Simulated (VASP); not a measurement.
# HfC (Pm-3m) in VASP: further runs

The runs below take HfC through single point, with PBEsol.

All numbers are computed with VASP 6.6.1; they aren't measurements. Logs are shortened: lines on timing, memory, paths and dates and some standing lists are left out, and cuts for length are marked.

## (1) The cell of the first run

The structure is cubic, space group Pm-3m (No. 221). Conventional cell: a = 2.762 Å, b = 2.762 Å, c = 2.762 Å, α = 90.00°, β = 90.00°, γ = 90.00°. Within 3.2 Å of Hf (site symmetry m-3m) lie 8 C at 2.39 Å and 6 Hf at 2.76 Å. C (site symmetry m-3m) has 8 Hf at 2.39 Å and 6 C at 2.76 Å within 3.2 Å.

## (2) Single point, PBEsol

File INCAR:

```
SYSTEM = HfC
PREC = Accurate ; ENCUT = 600
EDIFF = 1E-6 ; ISMEAR = 0
SIGMA = 0.05 ; LREAL = .False.
LASPH = .True. ; NELM = 120
ALGO = Normal ; ISIF = 2
LWAVE = .False. ; LCHARG = .False.
GGA = PS ; NBANDS = 14
GGA_COMPAT = .False.
```

File KPOINTS:

```
Automatic mesh
0
Gamma
  12 12 12
  0 0 0
```

File POSCAR:

```
HfC
1.0
    2.7615173556      0.0000000000      0.0000000000
    0.0000000000      2.7615173556      0.0000000000
    0.0000000000      0.0000000000      2.7615173556
Hf C
1 1
Direct
    0.0000000000      0.0000000000      0.0000000000
    0.5000000000      0.5000000000      0.5000000000
```

Potentials or basis: VASP PAW PBE potentials, release 64 (Hf_pv, C).

Command:

```sh
$ cat potpaw_PBE.64/Hf_pv/POTCAR potpaw_PBE.64/C/POTCAR > POTCAR
$ mpirun -np 1 vasp_std > vasp.out
```

OUTCAR:

```text
SYSTEM = HfC
   PREC = Accurate
   ENCUT = 600
   EDIFF = 1E-6
   ISMEAR = 0
   LREAL = .False.
   LASPH = .True.
   NELM = 120
   ISIF = 2
   GGA = PS

 ion  position               nearest neighbor table
   1  0.000  0.000  0.000-   2 2.39   2 2.39   2 2.39   2 2.39   2 2.39   2 2.39   2 2.39   2 2.39

   2  0.500  0.500  0.500-   1 2.39   1 2.39   1 2.39   1 2.39   1 2.39   1 2.39   1 2.39   1 2.39

  LATTYP: Found a simple cubic cell.
 ALAT       =     2.7615173556

  Lattice vectors:

 A1 = (   2.7615173556,   0.0000000000,   0.0000000000)
 A2 = (   0.0000000000,   2.7615173556,   0.0000000000)
 A3 = (   0.0000000000,   0.0000000000,   2.7615173556)

Analysis of symmetry for initial positions (statically):
=====================================================================
 Subroutine PRICEL returns:
 Original cell was already a primitive cell.

 Routine SETGRP: Setting up the symmetry group for a
 simple cubic supercell.

 Subroutine GETGRP returns: Found 48 space group operations
 (whereof 48 operations were pure point group operations)
 out of a pool of 48 trial point group operations.

The static configuration has the point symmetry O_h .

Analysis of symmetry for dynamics (positions and initial velocities):
=====================================================================
 Subroutine PRICEL returns:
 Original cell was already a primitive cell.

 Routine SETGRP: Setting up the symmetry group for a
 simple cubic supercell.

 Subroutine GETGRP returns: Found 48 space group operations
 (whereof 48 operations were pure point group operations)
 out of a pool of 48 trial point group operations.

The dynamic configuration has the point symmetry O_h .

 Subroutine INISYM returns: Found 48 space group operations
 (whereof 48 operations are pure point group operations),
 and found     1 'primitive' translations

----------------------------------------------------------------------------------------

                                     Primitive cell

  volume of cell :      21.0593

  direct lattice vectors                    reciprocal lattice vectors
     2.761517356  0.000000000  0.000000000     0.362119759  0.000000000  0.000000000
     0.000000000  2.761517356  0.000000000     0.000000000  0.362119759  0.000000000
     0.000000000  0.000000000  2.761517356     0.000000000  0.000000000  0.362119759

  length of vectors
     2.761517356  2.761517356  2.761517356     0.362119759  0.362119759  0.362119759

  position of ions in fractional coordinates (direct lattice)
     0.000000000  0.000000000  0.000000000
     0.500000000  0.500000000  0.500000000

  ion indices of the primitive-cell ions
   primitive index   ion index
                 1           1
                 2           2

----------------------------------------------------------------------------------------

 KPOINTS: Automatic mesh

Automatic generation of k-mesh.
 Grid dimensions read from file:
 generate k-points for:   12   12   12

 Generating k-lattice:

  Cartesian coordinates                     Fractional coordinates (reciprocal lattice)
     0.030176647  0.000000000  0.000000000     0.083333333  0.000000000  0.000000000
     0.000000000  0.030176647  0.000000000     0.000000000  0.083333333  0.000000000
     0.000000000  0.000000000  0.030176647     0.000000000  0.000000000  0.083333333

  Length of vectors
     0.030176647  0.030176647  0.030176647

  Shift w.r.t. Gamma in fractional coordinates (k-lattice)
     0.000000000  0.000000000  0.000000000

 Subroutine IBZKPT returns following result:
 ===========================================

 Found     84 irreducible k-points:

 Following reciprocal coordinates:
            Coordinates               Weight
  0.000000  0.000000  0.000000      1.000000
  0.083333  0.000000  0.000000      6.000000
  0.166667  0.000000  0.000000      6.000000
  0.250000  0.000000  0.000000      6.000000
  0.333333  0.000000  0.000000      6.000000
  0.416667  0.000000  0.000000      6.000000
[... 16 lines left out ...]
  0.333333  0.333333  0.000000     12.000000
  0.416667  0.333333  0.000000     24.000000
 [... further k-points ...]
   k-points           NKPTS =     84   k-points in BZ     NKDIM =     84   number of bands    NBANDS=     14
   number of dos      NEDOS =    301   number of ions     NIONS =      2
   total plane-waves  NPLWV =  13824
   dimension x,y,z NGX =    24 NGY =   24 NGZ =   24
   dimension x,y,z NGXF=    48 NGYF=   48 NGZF=   48
   ions per type =               1   1
   NGX,Y,Z   is equivalent  to a cutoff of  14.45, 14.45, 14.45 a.u.
   NGXF,Y,Z  is equivalent  to a cutoff of  28.90, 28.90, 28.90 a.u.
 SYSTEM =  HfC
   PREC   = accura    normal or accurate (medium, high low for compatibility)
   ISTART =      0    job   : 0-new  1-cont  2-samecut
   ICHARG =      2    charge: 1-file 2-atom 10-const
   ISPIN  =      1    spin polarized calculation?
   LNONCOLLINEAR =      F non collinear calculations
   LSORBIT =      F    spin-orbit coupling
   LASPH  =      T    aspherical Exc in radial PAW
   ENCUT  =  600.0 eV  44.10 Ry    6.64 a.u.   5.52  5.52  5.52*2*pi/ulx,y,z
   NELM   =    120;   NELMIN=  2; NELMDL= -5     # of ELM steps
   EDIFF  = 0.1E-05   stopping-criterion for ELM
   LREAL  =      F    real-space projection
   EDIFFG = 0.1E-04   stopping-criterion for IOM
   NSW    =      0    number of steps for IOM
   IBRION =     -1    ionic relax: 0-MD 1-quasi-New 2-CG
   NFREE  =      0    steps in history (QN), initial steepest desc. (CG)
   ISIF   =      2    stress and relaxation
   ISYM   =      2    0-nonsym 1-usesym 2-fastsym
   POTIM  = 0.5000    time-step for ionic-motion
   TEBEG  =    0.0;   TEEND  =   0.0 temperature during run
   PSTRESS=    0.0 pullay stress
   NELECT =      14.0000    total number of electrons
   NUPDOWN=      -1.0000    fix difference up-down
   EMIN   =  10.00;   EMAX   =-10.00  energy-range for DOS
   EFERMI =   0.00;   METHOD = LEGACY
   ISMEAR =     0;   SIGMA  =   0.05  broadening in eV -4-tet -1-fermi 0-gaus
   EFERMI_NEDOS =   21; number of points for ismear=-14 and -15
   IALGO  =     38    algorithm
   IMIX   =      4    mixing-type and parameters
     AMIX     =   0.40;   BMIX     =  1.00
     AMIX_MAG =   1.60;   BMIX_MAG =  1.00
  volume/ion in A,a.u.               =      10.53        71.06
  Fermi-wavevector in a.u.,A,eV,Ry     =   1.428794  2.700030 27.775659  2.041453
  Thomas-Fermi vector in A             =   2.548818
   LORBIT       =      0    0 simple, 1 ext, 2 COOP (PROOUT), +10 PAW based schemes
   GGA     = PS    functional components
   LHFCALC =     F    Hartree Fock is set to
   AEXX    =    0.0000 exact exchange contribution
   IVDW    =     0    specifies the selected vdW correction
   LEPSILON=     F    determine dielectric tensor
   LRPA    =     F    only Hartree local field effects (RPA)
 non-spin polarized calculation
 Gauss-broadening in eV      SIGMA  =   0.05
  energy-cutoff  :      600.00
  volume of cell :       21.06
 maximum number of plane-waves:       739
 NGX is ok and might be reduce to    24

 number of electron      14.0000002 magnetization

 Free energy of the ion-electron system (eV)
  ---------------------------------------------------
  ext. energy  EPLUGINS =         0.00000000
  ---------------------------------------------------
  free energy    TOTEN  =       -19.32374318 eV

  energy without entropy =      -19.32084495  energy(sigma->0) =      -19.32229407

 E-fermi :   7.6783     XC(G=0): -13.4176

 val. band max:        7.6755643988   @ k =   0.2500   0.1667   0.0000
 cond. band min:       7.6829396594   @ k =   0.4167   0.1667   0.0833
 fundamental gap:      0.0073752607
 Fermi energy:         7.6782814947

 k-point     1 :       0.0000    0.0000    0.0000
  band No.  band energies     occupation
      1     -21.6224      2.00000
      2     -21.6224      2.00000
      3     -21.6224      2.00000
      4      -5.8625      2.00000
      5       5.2864      2.00000
      6       5.2864      2.00000
      7       9.0681      0.00000
      8       9.0681      0.00000
      9       9.0681      0.00000
     10      14.8849      0.00000
     11      14.8849      0.00000
     12      14.8849      0.00000
     13      16.6506      0.00000
     14      21.6033      0.00000

 k-point     2 :       0.0833    0.0000    0.0000
  band No.  band energies     occupation
      1     -21.7485      2.00000
      2     -21.6112      2.00000
      3     -21.6112      2.00000
      4      -5.6733      2.00000
      5       5.2572      2.00000
      6       5.3648      2.00000
      7       8.8386      0.00000
      8       8.8386      0.00000
      9       9.0019      0.00000
     10      14.9301      0.00000
     11      15.0582      0.00000
     12      15.0582      0.00000
     13      16.9887      0.00000
     14      21.6040      0.00000

 k-point     3 :       0.1667    0.0000    0.0000
  band No.  band energies     occupation
      1     -22.0801      2.00000
      2     -21.5802      2.00000
      3     -21.5802      2.00000
      4      -5.1419      2.00000
      5       4.8261      2.00000
      6       5.5886      2.00000
      7       8.2674      0.00000
      8       8.2674      0.00000
      9       9.3602      0.00000
     10      15.0563      0.00000
     11      15.5084      0.00000
     12      15.5084      0.00000
     13      17.7539      0.00000
     14      21.6056      0.00000
[... 324 lines left out ...]
 k-point    23 :       0.3333    0.3333    0.0000
  band No.  band energies     occupation
      1     -22.7313      2.00000
      2     -22.6614      2.00000
      3     -21.3800      2.00000
      4      -2.7535      2.00000
      5       2.9691      2.00000
      6       5.2473      2.00000
      7       7.9700      0.00000
      8       8.2398      0.00000
      9      11.9087      0.00000
     10      14.4220      0.00000
     11      14.4795      0.00000
     12      14.9811      0.00000
     13      19.0528      0.00000
     14      21.6085      0.00000

 k-point    24 :       0.4167    0.3333    0.0000
  band No.  band energies     occupation
      1     -22.9620      2.00000
      2     -22.6421      2.00000
      3     -21.3516      2.00000
      4      -2.7204      2.00000
      5       3.1459      2.00000
      6       5.2311      2.00000
      7       7.9869      0.00000
      8       8.1806      0.00000
      9      11.8200      0.00000
     10      13.9530      0.00000
     11      14.4566      0.00000
     12      15.5505      0.00000
     13      19.6261      0.00000
     14      21.6159      0.00000

 [... further k-points ...]

------------------------ aborting loop because EDIFF is reached ----------------------------------------

  FORCE on cell =-STRESS in cart. coord.  units (eV):
  Direction    XX          YY          ZZ          XY          YZ          ZX
  --------------------------------------------------------------------------------------
  -------------------------------------------------------------------------------------
  Total        3.9663448      3.9663448      3.9663448      0.0000000     -0.0000000     -0.0000000
  in kB      301.7572532    301.7572532    301.7572532      0.0000000     -0.0000000     -0.0000000
  external PRESSURE =     301.7572532 kB  Pullay stress =       0.0000000 kB

 VOLUME and BASIS-vectors are now :
 -----------------------------------------------------------------------------
  energy-cutoff  :      600.00
  volume of cell :       21.06
      direct lattice vectors                 reciprocal lattice vectors
     2.761517356  0.000000000  0.000000000     0.362119759  0.000000000  0.000000000
     0.000000000  2.761517356  0.000000000     0.000000000  0.362119759  0.000000000
     0.000000000  0.000000000  2.761517356     0.000000000  0.000000000  0.362119759

 POSITION                                       TOTAL-FORCE (eV/Angst)
 -----------------------------------------------------------------------------------
      0.00000      0.00000      0.00000         0.000000      0.000000      0.000000
      1.38076      1.38076      1.38076         0.000000      0.000000      0.000000
 -----------------------------------------------------------------------------------
    total drift:                                0.000000      0.000000     -0.000000

  FREE ENERGIE OF THE ION-ELECTRON SYSTEM (eV)
  ---------------------------------------------------
  free  energy   TOTEN  =       -19.3237431815 eV

  energy  without entropy=      -19.3208449532  energy(sigma->0) =      -19.32229407
```

Run time: 19 s. Hardware: 1 thread of Intel Xeon 8481C, shared host; peak memory 0.16 GiB.

What came out:

```
Free energy            : -19.3237 eV
Pressure               : 30.2 GPa
Band gap on the k mesh : zero (bands 7 and 8 overlap by 2.47 eV)
```

Caveat: the cell stands under pressure; the PAW data sets were made with another functional, which shifts forces and pressure a little; spin-orbit coupling is left out, which moves the levels of the heavy elements.

## (3) Single point, PBEsol (11.79 Å³/atom)

This run uses another cell than the first one, of 11.79 Å³/atom.

File INCAR:

```
  ALGO = Normal
  EDIFF = 1E-6
  ENCUT = 600
  GGA = PS
  GGA_COMPAT = F
  ISIF = 2
  ISMEAR = 0
  LASPH = T
  LCHARG = T
  LELF = T
  LREAL = F
  LVHAR = T
  LWAVE = F
  NBANDS = 14
  NELM = 120
  PREC = Accurate
  SIGMA = 0.05
```

File KPOINTS:

```
k-points
0
Gamma
  12 12 12
```

File POSCAR:

```
HfC
1.0
    2.8678325162      0.0000000000      0.0000000000
    0.0000000000      2.8678325162      0.0000000000
    0.0000000000      0.0000000000      2.8678325162
Hf C
1 1
Direct
    0.0000000000      0.0000000000      0.0000000000
    0.5000000000      0.5000000000      0.5000000000
```

Potentials or basis: VASP PAW PBE potentials, release 64 (Hf_pv, C).

Command:

```sh
$ cat potpaw_PBE.64/Hf_pv/POTCAR potpaw_PBE.64/C/POTCAR > POTCAR
$ mpirun -np 1 vasp_std > vasp.out
```

Wall time 13 s (1 thread of Intel Xeon 8481C, shared host); peak memory 0.17 GiB.

It converged, with:

- Free energy: -19.5310 eV
- Pressure: -1.2 GPa
- Band gap on the k mesh: zero (bands 7 and 8 overlap by 2.07 eV)

Levels at points of the mesh, in eV from the Fermi level:
```tsv
k point	band 4	band 5	band 6	band 7	band 8	band 9	band 10	band 11
(0.00, 0.00, 0.00)	-12.92	-2.03	-2.03	1.17	1.17	1.17	6.37	6.37
(0.50, 0.00, 0.00)	-9.41	-6.90	-1.08	-1.08	-0.79	6.97	7.12	8.69
(0.50, 0.50, 0.00)	-10.18	-2.61	-2.61	-1.21	2.05	3.20	3.20	5.06
(0.50, 0.50, 0.50)	-7.17	-5.70	-5.70	-5.70	9.11	9.11	9.11	9.47
```

Caveat: the PAW data sets were made with another functional, which shifts forces and pressure a little; spin-orbit coupling is left out, which moves the levels of the heavy elements.
